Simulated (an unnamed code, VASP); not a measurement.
**Two plane-wave programs on Zr2Si2C**

```
Zr Si C
1.0
     3.52356    0.00000    0.00000
    -1.76178    3.05149    0.00000
     0.00000    0.00000    7.38737
Zr Si C
2 2 1
Cartesian
  0.0000 2.0343 6.1493
  1.7618 1.0172 1.2381
  0.0000 2.0343 3.1403
  1.7618 1.0172 4.2470
  0.0000 0.0000 0.0000
```

Change from the starting cell: species swapped into the BaMg2Sb2 type (P-3m1, No. 164).

Alike in both runs: functional PBE; k mesh 6 × 6 × 4; occupations gaussian, width 0.1 eV; no spin polarisation.

The unnamed code relaxed the structure, and its values are those at the end. VASP's run is a single point on that final structure, the one shown.

```csv
,VASP,unnamed code
version,VASP 6.6.1,unnamed code
potentials or method,"VASP PAW PBE potentials, release 64 (Zr_sv, Si, C)","scalar-relativistic, plane waves, PAW"
plane-wave cutoff (eV),520,420
valence electrons in the cell,36,36
```

The unnamed code gave:

| Quantity | Value |
| --- | --- |
| gap on the k mesh at the Fermi level (eV) | none |
| pressure (GPa) | 0.1 |
| rms of the force components (eV/Å) | 0.012 |

Task: What did VASP give for the same quantities?

Result: gap on the k mesh at the Fermi level (eV): none; pressure (GPa): 0.2; rms of the force components (eV/Å): 0.005.

A gap of «none» marks a metal or a gap that the smearing closes. The functional is the same, so the differences come from potentials, cutoffs and numerics.

Run times:

|  | unnamed code | VASP |
| --- | --- | --- |
| wall time | 35 s | not given |
| run on | 1 thread | 1 core |
| processor | AMD EPYC 9R45 (Zen 5) | virtual AMD Turin |
| launch command | `dft run input.yaml --threads 1 --pin off --max-ram 2560MiB --backend cpu --events-out ev --progress --plain --runs-dir out` | `mpirun -np 1 vasp_std > vasp.out` |

Each time is that of a single run on a host shared with other jobs, which can slow it. The unnamed code's time covers its whole relaxation, of 22 steps. The unnamed code was a development build.
